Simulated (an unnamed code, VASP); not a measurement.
**Two plane-wave programs on SrSi**

File INCAR:

```
PREC = Accurate
ENCUT = 600
EDIFF = 1E-6
ISMEAR = -1
SIGMA = 0.15
LREAL = False
LASPH = True
NELM = 100
ALGO = Normal
ISIF = 3
LWAVE = False
LCHARG = False
GGA = PS
IBRION = 2
NSW = 80
EDIFFG = -0.001
```

Contents of KPOINTS:

```
regular mesh
0
Gamma
  10 10 10
```

POSCAR

```
SrSi
1.0
    2.3736617415     -5.6264701891      0.0000000000
    2.3736617415      5.6264701891      0.0000000000
    0.0000000000      0.0000000000      4.0021614010
Sr Si
2 2
Direct
    0.6397332741      0.3602667259      0.2500000000
    0.3602667259      0.6397332741      0.7500000000
    0.9359686841      0.0640313159      0.2500000000
    0.0640313159      0.9359686841      0.7500000000
```

Input for the unnamed code:

```yaml
crystal:
  lattice:
    - [2.3736617415, -5.6264701891, 0.0]
    - [2.3736617415, 5.6264701891, 0.0]
    - [0.0, 0.0, 4.002161401]
  atoms:
    - { symbol: Sr, position: [0.6397332741, 0.3602667259, 0.25] }
    - { symbol: Sr, position: [0.3602667259, 0.6397332741, 0.75] }
    - { symbol: Si, position: [0.9359686841, 0.0640313159, 0.25] }
    - { symbol: Si, position: [0.0640313159, 0.9359686841, 0.75] }
basis:
  ecutwfc: 420
kpoints:
  mp_grid: { grid: [10, 10, 10] }
hamiltonian:
  xc: pbesol
scf:
  occupations: { method: fermi_dirac, width: 0.15 }
output:
  forces: true
  stress: true
  eigenvalues: true
  write_density: true
  write_potential: true
  elf: true
  volumetric_format: npy
relax:
  adjacent_minimum: "off"
  f_tol: 0.001
  max_steps: 60
  cell: { stress_tol: 0.01 }
```

Alike in both runs: task relaxation of cell and atoms; functional PBEsol; k mesh 10 × 10 × 10; occupations fermi-dirac, width 0.15 eV; no spin polarisation.

|  | VASP | unnamed code |
| --- | --- | --- |
| version | VASP 6.6.1 | unnamed code |
| potentials or method | VASP PAW PBE potentials, release 64 (Sr_sv, Si) | scalar-relativistic, plane waves, PAW |
| plane-wave cutoff (eV) | 600 | 420 |
| valence electrons in the cell | 28 | 28 |

```csv
,VASP,unnamed code,unnamed code less VASP
"gap on the k mesh at the Fermi level, each at its own relaxed structure (eV)",none,none,-
relaxed volume (Å³/atom),26.82,26.75,-0.077
relaxed length of the cell vector where the two differ most in proportion (Å),6.131,6.124,-0.0067
```

VASP's potentials were made for PBE, not for PBEsol. A gap of «none» marks a metal or a gap that the smearing closes.

Cost of the runs:

|  | unnamed code | VASP |
| --- | --- | --- |
| wall time | 111 s | not given |
| run on | 2 threads | 1 core |
| processor | not recorded | Intel Xeon Platinum 8259CL (Skylake/Cascade Lake) |
| launch command | `dft run input.yaml --threads 2 --pin off --max-ram 5120MiB --backend cpu --events-out ev --progress --plain --runs-dir out` | `mpirun -np 1 vasp_std > vasp.out` |

Each time is that of a single run on a host shared with other jobs, which can slow it. The unnamed code's time covers its whole relaxation, of 5 steps. The unnamed code was a development build.
